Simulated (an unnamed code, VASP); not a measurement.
MnO in VASP and in the unnamed code

File INCAR:

```
SYSTEM = MnO
PREC = Accurate
ENCUT = 600
EDIFF = 1E-6
ISMEAR = -1
SIGMA = 0.1
LREAL = .FALSE.
LASPH = .TRUE.
NELM = 200
ALGO = Normal
ISIF = 2
LWAVE = .FALSE.
LCHARG = .FALSE.
ISPIN = 2
MAGMOM = -4.68 -0.18
LORBIT = 11
LMAXMIX = 4
LDAU = .TRUE.
LDAUTYPE = 2
LDAUL = 2 -1
LDAUU = 5 0
LDAUJ = 0 0
LDAUPRINT = 1
GGA = PE
NBANDS = 20
GGA_COMPAT = .FALSE.
```

KPOINTS

```
regular mesh
0
G
  4 4 4
  0 0 0
```

POSCAR

```
MnO
1.0
    0.0000000000      2.2225000000      2.2225000000
    2.2225000000      0.0000000000      2.2225000000
    2.2225000000      2.2225000000      0.0000000000
Mn O
1 1
Direct
    0.0067978400      0.0071776900      0.0062789300
    0.4933368100      0.5014724400      0.4987799600
```

Input for the unnamed code:

```yaml
crystal:
  lattice:
    - [0, 2.2225, 2.2225]
    - [2.2225, 0, 2.2225]
    - [2.2225, 2.2225, 0]
  atoms:
    - { symbol: Mn, position: [0.00679784, 0.00717769, 0.00627893] }
    - { symbol: O, position: [0.49333681, 0.50147244, 0.49877996] }
kpoints:
  mp_grid: { grid: [4, 4, 4], shift: [0, 0, 0] }
hamiltonian:
  xc: pbe
  pseudopotentials: { kind: paw }
  hubbard: [{ species: Mn, l: d, shell: 3, u_eff: 5.0 }]
scf:
  occupations: { method: fermi_dirac }
magnetization:
  spin_polarized: true
```

Alike in both runs: task single point; functional PBE; k mesh 4 × 4 × 4; collinear spin; Hubbard terms Mn d U = 5.0 eV.

|  | VASP | unnamed code |
| --- | --- | --- |
| version | VASP 6.6.1 | unnamed-code development build |
| potentials or method | VASP PAW PBE potentials, release 64 (Mn_pv, O), cutoff 600 eV | PAW hard, scalar-relativistic |
| occupations | fermi-dirac, width 0.1 eV | fermi-dirac |

|  | VASP | unnamed code | unnamed code less VASP |
| --- | --- | --- | --- |
| net moment per atom (μB) | 2.50 | 2.50 | 0.000 |
| size of the moment on the site where the two differ most (μB) | 4.65 | 4.25 | -0.401 |

Site moments also hang on the region over which each program counts them. The programs project onto different local orbitals, so the same U acts differently, and such runs can settle in different states. The unnamed code's warnings: lower state not reached, stability check not made.

The k mesh is coarse, so the values compare programs but aren't converged.
